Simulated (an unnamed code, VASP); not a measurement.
## WSeS in VASP and in the unnamed code

Contents of INCAR:

```
PREC = Accurate
ENCUT = 400
EDIFF = 1E-6
ISMEAR = 0
SIGMA = 0.04
LREAL = F
LASPH = T
NELM = 120
ALGO = Normal
ISIF = 2
LWAVE = F
LCHARG = F
LDIPOL = T
IDIPOL = 3
DIPOL = 0.5 0.5 0.619
GGA = PS
IVDW = 12
NBANDS = 20
GGA_COMPAT = F
NELMDL = -8
```

File KPOINTS:

```
Automatic mesh
0
Gamma
  12 12 1
```

Contents of POSCAR:

```
WSeS
1.0
    3.1525916915      0.0000000000      0.0000000000
   -1.5762958458      2.7302244926      0.0000000000
    0.0000000000      0.0000000000     24.5400000000
S W Se
1 1 1
Direct
    0.0000000000      0.0000000000      0.5540369172
    0.3333333333      0.6666666667      0.6169963145
    0.0000000000      0.0000000000      0.6872585761
```

Input for the unnamed code:

```yaml
crystal:
  lattice:
    - [3.1525916915, 0.0, 0.0]
    - [-1.5762958458, 2.7302244926, 0.0]
    - [0.0, 0.0, 24.54]
  atoms:
    - { symbol: S, position: [0.0, 0.0, 0.5540369172] }
    - { symbol: W, position: [0.3333333333, 0.6666666667, 0.6169963145] }
    - { symbol: Se, position: [0.0, 0.0, 0.6872585761] }
basis:
  ecutwfc: 420
kpoints:
  mp_grid: { grid: [12, 12, 1] }
hamiltonian:
  xc: pbesol
  dispersion: d3bj
  pseudopotentials: { kind: paw, paw: { folder: soft_1 } }
scf:
  occupations: { method: gaussian, width: 0.04 }
  n_extra_bands: 7
  max_iter: 160
output:
  forces: true
  eigenvalues: true
  write_density: true
  write_potential: true
  elf: true
  volumetric_format: npy
efield:
  axis: 3
  dipole_correction: true
```

Alike in both runs: task single point; functional PBEsol; dispersion D3(BJ); k mesh 12 × 12 × 1; occupations gaussian, width 0.04 eV; no spin polarisation.

```csv
,VASP,unnamed code
version,VASP 6.6.1,unnamed code
potentials or method,"VASP PAW PBE potentials, release 64 (S, W_sv, Se), cutoff 400 eV","scalar-relativistic, plane waves, PAW"
valence electrons in the cell,26,36
```

|  | VASP | unnamed code | unnamed code less VASP |
| --- | --- | --- | --- |
| gap on the k mesh at the Fermi level (eV) | 1.75 | 1.75 | -0.001 |
| least direct gap on the mesh (eV) | 2.07 | 2.07 | +0.001 |
| rms of the force components (eV/Å) | 0.056 | 0.051 | -0.0049 |

VASP's potentials were made for PBE, not for PBEsol, and the unnamed code warns of the same on its side. Atom by atom the forces differ by 0.028 eV/Å (rms over components). VASP's potentials hold 26 valence electrons a cell and the unnamed code's 36, so a difference there can come from the potentials and not from the codes.

Neither program's run includes spin-orbit coupling.

Time and hardware:

|  | VASP | unnamed code |
| --- | --- | --- |
| wall time | not given | 8.1 s |
| run on | 1 core | 2 threads |
| processor | Intel Xeon 6975P-C (Granite Rapids) | Intel Xeon Platinum 8259CL (Skylake/Cascade Lake) |
| launch command | `mpirun -np 1 vasp_std > vasp.out` | `dft run input.yaml --threads 2 --pin off --max-ram 5120MiB --backend cpu --events-out ev --progress --plain --runs-dir out` |

Each time is that of a single run on a host shared with other jobs, which can slow it. A time includes anything else that the run computed. The unnamed code was a development build.
